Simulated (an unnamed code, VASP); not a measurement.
## InAs: VASP beside the unnamed code

File INCAR:

```
SYSTEM = InAs
PREC = Accurate ; ENCUT = 600
EDIFF = 1E-7 ; ISMEAR = 0
SIGMA = 0.1 ; LREAL = .FALSE.
LASPH = .TRUE. ; NELM = 60
ALGO = Normal ; ISIF = 3
LWAVE = .FALSE. ; LCHARG = .FALSE.
GGA = PE ; IBRION = 2
NSW = 100 ; EDIFFG = -0.01
```

KPOINTS

```
regular mesh
0
G
  16 16 16
  0 0 0
```

POSCAR

```
InAs
1.0
    3.5720630441      0.0000000000      0.0000000000
    0.0000000000      3.5720630441      0.0000000000
    0.0000000000      0.0000000000      3.5720630441
In As
1 1
Direct
    0.0000000000      0.0000000000      0.0000000000
    0.5000000000      0.5000000000      0.5000000000
```

Input for the unnamed code:

```yaml
crystal:
  lattice:
    - [3.5720630441, 0.0, 0.0]
    - [0.0, 3.5720630441, 0.0]
    - [0.0, 0.0, 3.5720630441]
  atoms:
    - { symbol: In, position: [0.0, 0.0, 0.0] }
    - { symbol: As, position: [0.5, 0.5, 0.5] }
basis:
  ecutwfc: 420
kpoints:
  mp_grid: { grid: [16, 16, 16] }
hamiltonian:
  xc: pbe
scf:
  occupations: { method: gaussian, width: 0.1 }
output:
  forces: true
  stress: true
  eigenvalues: true
relax:
  adjacent_minimum: "off"
  f_tol: 0.01
  max_steps: 80
  cell: { stress_tol: 0.05 }
```

Alike in both runs: task relaxation of cell and atoms; functional PBE; k mesh 16 × 16 × 16; occupations gaussian, width 0.1 eV; no spin polarisation.

```csv
,VASP,unnamed code
version,VASP 6.6.1,unnamed code
potentials or method,"VASP PAW PBE potentials, release 64 (In_d, As)","scalar-relativistic, plane waves, PAW"
plane-wave cutoff (eV),600,420
valence electrons in the cell,18,28
```

|  | VASP | unnamed code | unnamed code less VASP |
| --- | --- | --- | --- |
| gap on the k mesh at the Fermi level, each at its own relaxed structure (eV) | none | none | - |
| relaxed volume (Å³/atom) | 22.95 | 22.91 | -0.038 |
| relaxed length of the cell vector where the two differ most in proportion (Å) | 3.581 | 3.579 | -0.0020 |

A gap of «none» marks a metal or a gap that the smearing closes. VASP's potentials hold 18 valence electrons a cell and the unnamed code's 28, so a difference there can come from the potentials and not from the codes.

Noted on VASP's run: too few bands were computed for a metal, which touches its energy and stress.

Cost of the runs:

|  | VASP | unnamed code |
| --- | --- | --- |
| wall time | not given | 31 s |
| run on | 1 core | 1 thread |
| processor | Intel Xeon Platinum 8488C (Sapphire Rapids) | Arm Neoverse V2 |
| launch command | `mpirun -np 1 vasp_std > vasp.out` | `dft run input.yaml --threads 1 --pin off --max-ram 2560MiB --backend cpu --events-out ev --progress --plain --runs-dir out` |

Each run was timed once on a host shared with other jobs, which can slow it. The unnamed code's time covers its whole relaxation, of 4 steps. The unnamed code was a development build.
